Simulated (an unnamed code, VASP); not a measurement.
**Two plane-wave programs on TaSi2**

```xyz
9
Lattice="4.7613 0.0000 0.0000 -2.3807 4.1234 0.0000 0.0000 0.0000 6.5579" Properties=species:S:1:pos:R:3 pbc="T T T"
Ta   -1.1903    2.0617    1.0930
Ta    1.1903    2.0617    5.4649
Ta    2.3807    0.0000    3.2789
Si    2.3807    2.8101    3.2789
Si   -1.2433    3.4668    5.4649
Si    1.2433    3.4668    1.0930
Si    0.0000    1.3133    3.2789
Si    3.6240    0.6566    5.4649
Si    1.1373    0.6566    1.0930
```

Alike in both runs: task relaxation of cell and atoms; functional PBEsol; k mesh 9 × 9 × 6; occupations fermi-dirac, width 0.15 eV; no spin polarisation.

|  | VASP | unnamed code |
| --- | --- | --- |
| version | VASP 6.6.1 | unnamed code |
| potentials or method | VASP PAW PBE potentials, release 64 (Ta_pv, Si) | scalar-relativistic, plane waves, PAW |
| plane-wave cutoff (eV) | 600 | 420 |
| valence electrons in the cell | 57 | 63 |

The unnamed code gave:

```
gap on the k mesh at the Fermi level, each at its own relaxed structure (eV)  : none
relaxed volume (Å³/atom)                                                      : 14.31
relaxed length of the cell vector where the two differ most in proportion (Å) : 6.566
```

Question: Estimate VASP's values.

Answer: gap on the k mesh at the Fermi level, each at its own relaxed structure (eV): none; relaxed volume (Å³/atom): 14.33; relaxed length of the cell vector where the two differ most in proportion (Å): 6.569.

VASP's potentials were made for PBE, not for PBEsol, and the unnamed code warns of the same on its side. A gap of «none» marks a metal or a gap that the smearing closes. VASP's potentials hold 57 valence electrons a cell and the unnamed code's 63, so a difference there can come from the potentials and not from the codes.

Spin-orbit coupling is off throughout.

How long it took:

- unnamed code: 7.6 s of wall time on 8 threads of an Intel Xeon 6975P-C (Granite Rapids), started by `dft run input.yaml --threads 8 --pin off --max-ram 24576MiB --backend cpu --events-out ev --progress --plain --runs-dir out`.

Each time is that of a single run on a shared host, so it is rough. The unnamed code's time covers its whole relaxation, of 5 steps. The unnamed code was a development build. These times show the scale of the cost.
